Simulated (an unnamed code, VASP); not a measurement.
CeO2 in VASP and in the unnamed code

File INCAR:

```
SYSTEM = CeO2
PREC = Accurate ; ENCUT = 520
EDIFF = 1E-7 ; ISMEAR = 0
SIGMA = 0.05 ; LREAL = .False.
LASPH = .True. ; NELM = 60
ALGO = Normal ; ISIF = 2
LWAVE = .False. ; LCHARG = .False.
GGA = PE ; NBANDS = 19
```

Contents of KPOINTS:

```
Automatic mesh
0
Gamma
  10 10 10
  0 0 0
```

POSCAR

```
CeO2
1.0
    1.9316244551      1.1152238991      3.1555473298
   -1.9316244551      1.1152238991      3.1555473298
    0.0000000000     -2.2304477983      3.1555473297
Ce O
1 2
Direct
    0.0000000000      0.0000000000      0.0000000000
    0.2521071912      0.2521071912      0.2521071912
    0.7500054904      0.7500054904      0.7500054904
```

Input for the unnamed code:

```yaml
crystal:
  lattice:
    - [1.9316244551, 1.1152238991, 3.1555473298]
    - [-1.9316244551, 1.1152238991, 3.1555473298]
    - [0.0, -2.2304477983, 3.1555473297]
  atoms:
    - { symbol: Ce, position: [0.0, 0.0, 0.0] }
    - { symbol: O, position: [0.2521071912, 0.2521071912, 0.2521071912] }
    - { symbol: O, position: [0.7500054904, 0.7500054904, 0.7500054904] }
basis:
  ecutwfc: 420
  ecutrho_ratio: 4
kpoints:
  mp_grid: { grid: [10, 10, 10] }
hamiltonian:
  xc: pbe
scf:
  occupations: { method: gaussian, width: 0.05 }
output:
  forces: true
  stress: true
  eigenvalues: true
```

Alike in both runs: task single point; functional PBE; k mesh 10 × 10 × 10; occupations gaussian, width 0.05 eV; no spin polarisation.

|  | VASP | unnamed code |
| --- | --- | --- |
| version | VASP 6.6.1 | unnamed code |
| potentials or method | VASP PAW PBE potentials, release 64 (Ce, O) | scalar-relativistic, plane waves, PAW |
| plane-wave cutoff (eV) | 520 | 420 |
| valence electrons in the cell | 24 | 24 |

```tsv
	VASP	unnamed code	unnamed code less VASP
gap on the k mesh at the Fermi level (eV)	1.88	1.91	+0.034
least direct gap on the mesh (eV)	1.95	1.98	+0.035
pressure (GPa)	0.0	0.0	+0.06
traceless stress, the component that is largest in VASP (GPa)	-0.12	-0.11	+0.005
rms of the force components (eV/Å)	0.054	0.054	0.0000
```

Atom by atom the forces differ by 0.000 eV/Å (rms over components).

Spin-orbit coupling is off throughout.

Cost of the runs:

- unnamed code: 4.1 s of wall time on 2 threads of an Arm Neoverse V2, started by `dft run input.yaml --threads 2 --pin off --max-ram 2662MiB --backend cpu --events-out ev --progress --plain --runs-dir out`.

Each run was timed once on a shared host, so it is rough. A run may also have computed things that aren't shown. The unnamed code was a development build.
